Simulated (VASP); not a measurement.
# V (Im-3m) in VASP: single point with PBEsol

Aim: the single point of V with PBEsol.

Everything below comes from runs of VASP 6.6.1. Logs are shortened: lines on timing, memory, paths and dates and some standing lists are left out, and cuts for length are marked.

## 1. The cell of the first run

The structure is cubic, space group Im-3m (No. 229). The conventional cell has a = 3.029 Å, b = 3.029 Å, c = 3.029 Å, α = 90.00°, β = 90.00°, γ = 90.00°. V (site symmetry m-3m) has 14 V at 2.62 to 3.03 Å within 3.5 Å.

## 2. Single point, PBEsol, collinear spin, ferromagnetic start

The input, INCAR:

```
SYSTEM = V
PREC = Accurate ; ENCUT = 500
EDIFF = 1E-6 ; ISMEAR = 0
SIGMA = 0.1 ; LREAL = .FALSE.
LASPH = .TRUE. ; NELM = 200
ALGO = Normal ; ISIF = 2
LWAVE = .FALSE. ; LCHARG = .FALSE.
ISPIN = 2 ; MAGMOM = 1.5
LORBIT = 11 ; LMAXMIX = 4
GGA = PS ; NBANDS = 16
GGA_COMPAT = .FALSE.
```

The input, KPOINTS:

```
Automatic mesh
0
G
  12 12 12
  0 0 0
```

The input, POSCAR:

```
V
1.0
   -1.5143500000      1.5143500000      1.5143500000
    1.5143500000     -1.5143500000      1.5143500000
    1.5143500000      1.5143500000     -1.5143500000
V
1
Direct
    0.0000000000      0.0000000000      0.0000000000
```

Potentials or basis: VASP PAW PBE potentials, release 64 (V_sv).

On the command line:

```console
cat potpaw_PBE.64/V_sv/POTCAR > POTCAR
mpirun -np 1 vasp_std > vasp.out
```

OUTCAR:

```text
SYSTEM = V
   PREC = Accurate
   ENCUT = 500
   EDIFF = 1E-6
   ISMEAR = 0
   LREAL = .FALSE.
   LASPH = .TRUE.
   NELM = 200
   ISIF = 2
   ISPIN = 2
   LORBIT = 11
   GGA = PS

 ion  position               nearest neighbor table
   1  0.000  0.000  0.000-

  LATTYP: Found a body centered cubic cell.
 ALAT       =     3.0287000000

  Lattice vectors:

 A1 = (  -1.5143500000,   1.5143500000,   1.5143500000)
 A2 = (   1.5143500000,  -1.5143500000,   1.5143500000)
 A3 = (   1.5143500000,   1.5143500000,  -1.5143500000)

Analysis of symmetry for initial positions (statically):
=====================================================================
 Subroutine PRICEL returns:
 Original cell was already a primitive cell.

 Routine SETGRP: Setting up the symmetry group for a
 body centered cubic supercell.

 Subroutine GETGRP returns: Found 48 space group operations
 (whereof 48 operations were pure point group operations)
 out of a pool of 48 trial point group operations.

The static configuration has the point symmetry O_h .

Analysis of symmetry for dynamics (positions and initial velocities):
=====================================================================
 Subroutine PRICEL returns:
 Original cell was already a primitive cell.

 Routine SETGRP: Setting up the symmetry group for a
 body centered cubic supercell.

 Subroutine GETGRP returns: Found 48 space group operations
 (whereof 48 operations were pure point group operations)
 out of a pool of 48 trial point group operations.

The dynamic configuration has the point symmetry O_h .

Analysis of structural, dynamic, and magnetic symmetry:
=====================================================================
 Subroutine PRICEL returns:
 Original cell was already a primitive cell.

 Routine SETGRP: Setting up the symmetry group for a
 body centered cubic supercell.

 Subroutine GETGRP returns: Found 48 space group operations
 (whereof 48 operations were pure point group operations)
 out of a pool of 48 trial point group operations.

The overall configuration has the point symmetry O_h .

 Subroutine INISYM returns: Found 48 space group operations
 (whereof 48 operations are pure point group operations),
 and found     1 'primitive' translations

----------------------------------------------------------------------------------------

                                     Primitive cell

  volume of cell :      13.8912

  direct lattice vectors                    reciprocal lattice vectors
    -1.514350000  1.514350000  1.514350000     0.000000000  0.330174662  0.330174662
     1.514350000 -1.514350000  1.514350000     0.330174662  0.000000000  0.330174662
     1.514350000  1.514350000 -1.514350000     0.330174662  0.330174662  0.000000000

  length of vectors
     2.622931140  2.622931140  2.622931140     0.466937486  0.466937486  0.466937486

  position of ions in fractional coordinates (direct lattice)
     0.000000000  0.000000000  0.000000000

  ion indices of the primitive-cell ions
   primitive index   ion index
                 1           1

----------------------------------------------------------------------------------------

 KPOINTS: Automatic mesh

Automatic generation of k-mesh.
 Grid dimensions read from file:
 generate k-points for:   12   12   12

 Generating k-lattice:

  Cartesian coordinates                     Fractional coordinates (reciprocal lattice)
     0.000000000  0.027514555  0.027514555     0.083333333  0.000000000  0.000000000
     0.027514555  0.000000000  0.027514555     0.000000000  0.083333333  0.000000000
     0.027514555  0.027514555  0.000000000     0.000000000  0.000000000  0.083333333

  Length of vectors
     0.038911457  0.038911457  0.038911457

  Shift w.r.t. Gamma in fractional coordinates (k-lattice)
     0.000000000  0.000000000  0.000000000

 Subroutine IBZKPT returns following result:
 ===========================================

 Found     72 irreducible k-points:

 Following reciprocal coordinates:
            Coordinates               Weight
  0.000000  0.000000  0.000000      1.000000
  0.083333  0.000000  0.000000     12.000000
  0.166667  0.000000  0.000000     12.000000
  0.250000  0.000000  0.000000     12.000000
  0.333333  0.000000  0.000000     12.000000
  0.416667  0.000000  0.000000     12.000000
[... 16 lines left out ...]
  0.333333  0.083333  0.083333     24.000000
  0.416667  0.083333  0.083333     12.000000
 [... further k-points ...]
   k-points           NKPTS =     72   k-points in BZ     NKDIM =     72   number of bands    NBANDS=     16
   number of dos      NEDOS =    301   number of ions     NIONS =      1
   total plane-waves  NPLWV =   8000
   dimension x,y,z NGX =    20 NGY =   20 NGZ =   20
   dimension x,y,z NGXF=    40 NGYF=   40 NGZF=   40
   ions per type =               1
   NGX,Y,Z   is equivalent  to a cutoff of  12.68, 12.68, 12.68 a.u.
   NGXF,Y,Z  is equivalent  to a cutoff of  25.35, 25.35, 25.35 a.u.
 SYSTEM =  V
   PREC   = accura    normal or accurate (medium, high low for compatibility)
   ISTART =      0    job   : 0-new  1-cont  2-samecut
   ICHARG =      2    charge: 1-file 2-atom 10-const
   ISPIN  =      2    spin polarized calculation?
   LNONCOLLINEAR =      F non collinear calculations
   LSORBIT =      F    spin-orbit coupling
   LASPH  =      T    aspherical Exc in radial PAW
   ENCUT  =  500.0 eV  36.75 Ry    6.06 a.u.   4.78  4.78  4.78*2*pi/ulx,y,z
   NELM   =    200;   NELMIN=  2; NELMDL= -5     # of ELM steps
   EDIFF  = 0.1E-05   stopping-criterion for ELM
   LREAL  =      F    real-space projection
   EDIFFG = 0.1E-04   stopping-criterion for IOM
   NSW    =      0    number of steps for IOM
   IBRION =     -1    ionic relax: 0-MD 1-quasi-New 2-CG
   NFREE  =      0    steps in history (QN), initial steepest desc. (CG)
   ISIF   =      2    stress and relaxation
   ISYM   =      2    0-nonsym 1-usesym 2-fastsym
   POTIM  = 0.5000    time-step for ionic-motion
   TEBEG  =    0.0;   TEEND  =   0.0 temperature during run
   PSTRESS=    0.0 pullay stress
   NELECT =      13.0000    total number of electrons
   NUPDOWN=      -1.0000    fix difference up-down
   EMIN   =  10.00;   EMAX   =-10.00  energy-range for DOS
   EFERMI =   0.00;   METHOD = LEGACY
   ISMEAR =     0;   SIGMA  =   0.10  broadening in eV -4-tet -1-fermi 0-gaus
   EFERMI_NEDOS =   21; number of points for ismear=-14 and -15
   IALGO  =     38    algorithm
   IMIX   =      4    mixing-type and parameters
     AMIX     =   0.40;   BMIX     =  1.00
     AMIX_MAG =   1.60;   BMIX_MAG =  1.00
  volume/ion in A,a.u.               =      13.89        93.74
  Fermi-wavevector in a.u.,A,eV,Ry     =   1.601313  3.026044 34.888125  2.564205
  Thomas-Fermi vector in A             =   2.698311
   LORBIT       =     11    0 simple, 1 ext, 2 COOP (PROOUT), +10 PAW based schemes
   GGA     = PS    functional components
   LHFCALC =     F    Hartree Fock is set to
   AEXX    =    0.0000 exact exchange contribution
   IVDW    =     0    specifies the selected vdW correction
   LEPSILON=     F    determine dielectric tensor
   LRPA    =     F    only Hartree local field effects (RPA)
 spin polarized calculation
 Gauss-broadening in eV      SIGMA  =   0.10
  energy-cutoff  :      500.00
  volume of cell :       13.89
 maximum number of plane-waves:       370
   NGX =  9   NGY =  9   NGZ =  9

 number of electron      12.9999997 magnetization       0.0003322

 Free energy of the ion-electron system (eV)
  ---------------------------------------------------
  ext. energy  EPLUGINS =         0.00000000
  ---------------------------------------------------
  free energy    TOTEN  =        -9.59689592 eV

  energy without entropy =       -9.58544886  energy(sigma->0) =       -9.59117239

 E-fermi :   9.1719     XC(G=0): -12.8893

 val. band max:        9.1679505694   @ k =   0.2500   0.0000   0.0000
 cond. band min:       9.1787699426   @ k =  -0.4167   0.5000   0.1667
 fundamental gap:      0.0108193732
 Fermi energy:         9.1718632118

 spin component 1

 k-point     1 :       0.0000    0.0000    0.0000
  band No.  band energies     occupation
      1     -54.3277      1.00000
      2     -27.7769      1.00000
      3     -27.7769      1.00000
      4     -27.7769      1.00000
      5       2.6556      1.00000
      6       9.5904      0.00000
[... 8 lines left out ...]
     15      36.2327      0.00000
     16      40.1940      0.00000

 k-point     2 :       0.0833    0.0000    0.0000
  band No.  band energies     occupation
      1     -54.3159      1.00000
      2     -27.8344      1.00000
      3     -27.7945      1.00000
      4     -27.7772      1.00000
      5       2.9274      1.00000
      6       9.4775      0.00001
[... 8 lines left out ...]
     15      36.6290      0.00000
     16      37.8272      0.00000
[... 387 lines left out ...]
      5       6.5212      1.00000
      6       8.0950      1.00000
[... 8 lines left out ...]
     15      37.6871      0.00000
     16      38.8806      0.00000

 k-point    24 :       0.4167    0.0833    0.0833
  band No.  band energies     occupation
      1     -54.1459      1.00000
      2     -28.5464      1.00000
      3     -28.0742      1.00000
      4     -27.8356      1.00000
      5       6.5396      1.00000
      6       8.0218      1.00000
[... 8 lines left out ...]
     15      37.8865      0.00000
     16      38.3246      0.00000

 [... further k-points ...]

 spin component 2

 k-point     1 :       0.0000    0.0000    0.0000
  band No.  band energies     occupation
      1     -54.3274      1.00000
      2     -27.7767      1.00000
      3     -27.7767      1.00000
      4     -27.7767      1.00000
      5       2.6558      1.00000
      6       9.5907      0.00000
[... 8 lines left out ...]
     15      36.2328      0.00000
     16      40.1942      0.00000

 k-point     2 :       0.0833    0.0000    0.0000
  band No.  band energies     occupation
      1     -54.3156      1.00000
      2     -27.8342      1.00000
      3     -27.7943      1.00000
      4     -27.7769      1.00000
      5       2.9276      1.00000
      6       9.4778      0.00001
[... 8 lines left out ...]
     15      36.6292      0.00000
     16      37.8274      0.00000
[... 387 lines left out ...]
      5       6.5215      1.00000
      6       8.0953      1.00000
[... 8 lines left out ...]
     15      37.6873      0.00000
     16      38.8809      0.00000

 k-point    24 :       0.4167    0.0833    0.0833
  band No.  band energies     occupation
      1     -54.1457      1.00000
      2     -28.5462      1.00000
      3     -28.0740      1.00000
      4     -27.8354      1.00000
      5       6.5398      1.00000
      6       8.0221      1.00000
[... 8 lines left out ...]
     15      37.8867      0.00000
     16      38.3248      0.00000

 [... further k-points ...]

------------------------ aborting loop because EDIFF is reached ----------------------------------------

  FORCE on cell =-STRESS in cart. coord.  units (eV):
  Direction    XX          YY          ZZ          XY          YZ          ZX
  --------------------------------------------------------------------------------------
  -------------------------------------------------------------------------------------
  Total       -1.0377073     -1.0377073     -1.0377073     -0.0000000     -0.0000000      0.0000000
  in kB     -119.6869135   -119.6869135   -119.6869135     -0.0000000     -0.0000000      0.0000000
  external PRESSURE =    -119.6869135 kB  Pullay stress =       0.0000000 kB

 VOLUME and BASIS-vectors are now :
 -----------------------------------------------------------------------------
  energy-cutoff  :      500.00
  volume of cell :       13.89
      direct lattice vectors                 reciprocal lattice vectors
    -1.514350000  1.514350000  1.514350000     0.000000000  0.330174662  0.330174662
     1.514350000 -1.514350000  1.514350000     0.330174662  0.000000000  0.330174662
     1.514350000  1.514350000 -1.514350000     0.330174662  0.330174662  0.000000000

 POSITION                                       TOTAL-FORCE (eV/Angst)
 -----------------------------------------------------------------------------------
      0.00000      0.00000      0.00000        -0.000000     -0.000000      0.000000
 -----------------------------------------------------------------------------------
    total drift:                                0.000000     -0.000000      0.000000

  FREE ENERGIE OF THE ION-ELECTRON SYSTEM (eV)
  ---------------------------------------------------
  free  energy   TOTEN  =        -9.5968959194 eV

  energy  without entropy=       -9.5854488631  energy(sigma->0) =       -9.59117239

 total charge

# of ion       s       p       d       tot
------------------------------------------
    1        2.334   6.214   3.057  11.605

 magnetization (x)

# of ion       s       p       d       tot
------------------------------------------
    1        0.000   0.000   0.000   0.000
```

It took 32 s on 1 thread of Intel Xeon 8481C, shared host; peak memory 0.14 GiB.

What came out:

* Free energy: -9.5969 eV
* Pressure: -12.0 GPa
* Net moment: 0.00 μB per cell
* Valence electrons inside the program's atomic spheres: V 11.61

Levels at points of the mesh, in eV from the Fermi level:
Spin up:
| k point | band 2 | band 3 | band 4 | band 5 | band 6 | band 7 | band 8 | band 9 | band 10 | band 11 |
| --- | --- | --- | --- | --- | --- | --- | --- | --- | --- | --- |
| (0.00, 0.00, 0.00) | -36.95 | -36.95 | -36.95 | -6.52 | 0.42 | 0.42 | 0.42 | 2.35 | 2.35 | 20.26 |
| (0.50, 0.00, 0.00) | -37.77 | -37.21 | -36.95 | -3.07 | -1.06 | 1.55 | 2.34 | 2.69 | 3.99 | 9.81 |
| (0.50, 0.50, 0.50) | -37.52 | -37.52 | -37.52 | -2.85 | -2.85 | 3.61 | 3.61 | 3.61 | 9.90 | 9.90 |
Spin down:
```csv
k point,band 4,band 5,band 6,band 7,band 8,band 9
"(0.00, 0.00, 0.00)",-36.95,-6.52,0.42,0.42,0.42,2.35
"(0.50, 0.00, 0.00)",-36.95,-3.07,-1.06,1.55,2.34,2.69
"(0.50, 0.50, 0.50)",-37.52,-2.85,-2.85,3.61,3.61,3.61
```

Caveat: the cell stands under tension; the moments typed at the start vanished in this run; the PAW data sets were made with another functional, which shifts forces and pressure a little.
